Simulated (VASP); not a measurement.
Here is a VASP 6.6.1 calculation.

File INCAR:

```
SYSTEM = Ni
ALGO = Normal ; EDIFF = 1E-6
ENCUT = 520 ; ISIF = 2
ISMEAR = -1 ; ISPIN = 2
LASPH = .TRUE. ; LCHARG = .TRUE.
LELF = .TRUE. ; LMAXMIX = 4
LORBIT = 11 ; LREAL = .FALSE.
LVHAR = .TRUE. ; LWAVE = .FALSE.
MAGMOM = 0.629 0.629 ; NBANDS = 21
NELM = 150 ; PREC = Accurate
SIGMA = 0.05
```

KPOINTS

```
k-points
0
G
  17 17 9
  0 0 0
```

Contents of POSCAR:

```
Ni
1.0
    2.3511247326      0.0000000000      0.0000000000
   -1.1755623663      2.0361337459      0.0000000000
    0.0000000000      0.0000000000      3.8638721062
Ni
2
Direct
    0.3333333333      0.6666666667      0.2500000000
    0.6666666667      0.3333333333      0.7500000000
```

Potentials or basis: VASP PAW LDA potentials, release 64 (Ni).

The run is started by

```bash
$ cat potpaw_LDA.64/Ni/POTCAR > POTCAR
$ mpirun -np 1 vasp_std > vasp.out
```

**Question.** What does it give for the site moments?

**Answer.** Ni +0.55 μB.

**Question.** Predict the net moment.

**Answer.** 1.11 μB per cell.

**Question.** Predict the pressure.

**Answer.** 25.6 GPa.

Stress tensor (GPa, compression positive):
```
25.76  0.00  0.00
 0.00 25.76  0.00
 0.00  0.00 25.32
```

Caveat: the cell stands under pressure.

Time and hardware: the LDA single point behind this (2 atoms in its input) took 68 s of wall time on one MPI rank of AMD EPYC 9R45 (Zen 5). The host was shared, so the time is rough.
